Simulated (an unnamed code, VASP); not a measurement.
## WC in VASP and in the unnamed code

Contents of INCAR:

```
ALGO = Normal ; EDIFF = 1E-7
ENCUT = 520 ; GGA = PS
ISIF = 2 ; ISMEAR = 1
LASPH = True ; LCHARG = False
LREAL = False ; LWAVE = False
NBANDS = 16 ; NELM = 100
PREC = Accurate ; SIGMA = 0.2
```

File KPOINTS:

```
k-points
0
Gamma
  18 18 16
```

Contents of POSCAR:

```
WC
1.0
    2.9005014360      0.0000000000      0.0000000000
   -1.4502507180      2.5119079273      0.0000000000
    0.0000000000      0.0000000000      2.8290000000
W C
1 1
Direct
    0.0000000000      0.0000000000      0.0000000000
    0.7122859221      0.3561429610      0.5342144415
```

Input for the unnamed code:

```yaml
crystal:
  lattice:
    - [2.900501436, 0.0, 0.0]
    - [-1.450250718, 2.5119079273, 0.0]
    - [0.0, 0.0, 2.829]
  atoms:
    - { symbol: W, position: [0.0, 0.0, 0.0] }
    - { symbol: C, position: [0.7122859221, 0.356142961, 0.5342144415] }
basis:
  ecutwfc: 420
kpoints:
  mp_grid: { grid: [18, 18, 16] }
hamiltonian:
  xc: pbesol
scf:
  occupations: { method: methfessel_paxton, width: 0.2 }
output:
  forces: true
  stress: true
  eigenvalues: true
```

Change from the starting cell: all C atoms moved -0.150 Å, as atom 2 towards its neighbour atom 1 (W) at 2.192 Å.

Alike in both runs: task single point; functional PBEsol; k mesh 18 × 18 × 16; occupations methfessel-paxton of order 1, width 0.2 eV; no spin polarisation.

|  | VASP | unnamed code |
| --- | --- | --- |
| version | VASP 6.6.1 | unnamed code |
| potentials or method | VASP PAW PBE potentials, release 64 (W_sv, C) | scalar-relativistic, plane waves, PAW |
| plane-wave cutoff (eV) | 520 | 420 |
| valence electrons in the cell | 18 | 18 |

```csv
,VASP,unnamed code,unnamed code less VASP
gap on the k mesh at the Fermi level (eV),none,none,-
pressure (GPa),4.7,3.4,-1.32
"traceless stress, the component that is largest in VASP (GPa)",-4.71,-4.60,+0.117
rms of the force components (eV/Å),1.308,1.297,-0.0104
```

VASP's potentials were made for PBE, not for PBEsol. Atom by atom the forces differ by 0.011 eV/Å (rms over components). A gap of «none» marks a metal or a gap that the smearing closes.

Spin-orbit coupling is off throughout.

Run times:

- unnamed code: 40 s of wall time on 1 thread of an Intel Xeon at 2.7 GHz, started by `dft run input.yaml --threads 1 --pin off --max-ram 2560MiB --backend cpu --events-out ev --progress --plain --runs-dir out`.

Each time is that of a single run on a host shared with other jobs, which can slow it. A time includes anything else that the run computed. The unnamed code was a development build. These times show the scale of the cost.
